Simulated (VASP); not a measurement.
Here is a VASP 6.6.1 calculation.

The input INCAR:

```
ALGO = Normal
EDIFF = 1E-6
ENCUT = 600
GGA = PE
GGA_COMPAT = False
ISIF = 2
ISMEAR = 0
LASPH = True
LCHARG = False
LMAXMIX = 4
LNONCOLLINEAR = True
LORBIT = 11
LREAL = False
LWAVE = False
MAGMOM = 0 0 1.8 0 0 1.8
NBANDS = 30
NELM = 200
PREC = Accurate
SIGMA = 0.1
```

Contents of KPOINTS:

```
k-points
0
Gamma
  4 4 2
```

File POSCAR:

```
Co
1.0
    2.5097816839      0.0000000000      0.0000000000
   -1.2548908420      2.1735346959      0.0000000000
    0.0000000000      0.0000000000      4.0735148272
Co
2
Direct
    0.3333333330      0.6666666670      0.2500000000
    0.6666666670      0.3333333330      0.7500000000
```

Potentials or basis: VASP PAW PBE potentials, release 64 (Co).

Launch:

```console
$ cat potpaw_PBE.64/Co/POTCAR > POTCAR
$ mpirun -np 1 vasp_ncl > vasp.out
```

Estimate the band gap on the k mesh.

zero (bands 18 and 19 overlap by 2.13 eV).

What does it give for the pressure?

-3.9 GPa.

Moments on the atoms (μB; x, y, z):
```
Co  0.00 0.00 1.70
Co  0.00 0.00 1.70
```

Caveat: the k points lie up to 0.77 Å⁻¹ apart, too coarse for converged energies and pressures of a metal.

Run time: the PBE single point behind this (2 atoms in its input) needed 2 min on one MPI rank of AMD EPYC 7571. The host was shared, so the time is rough.
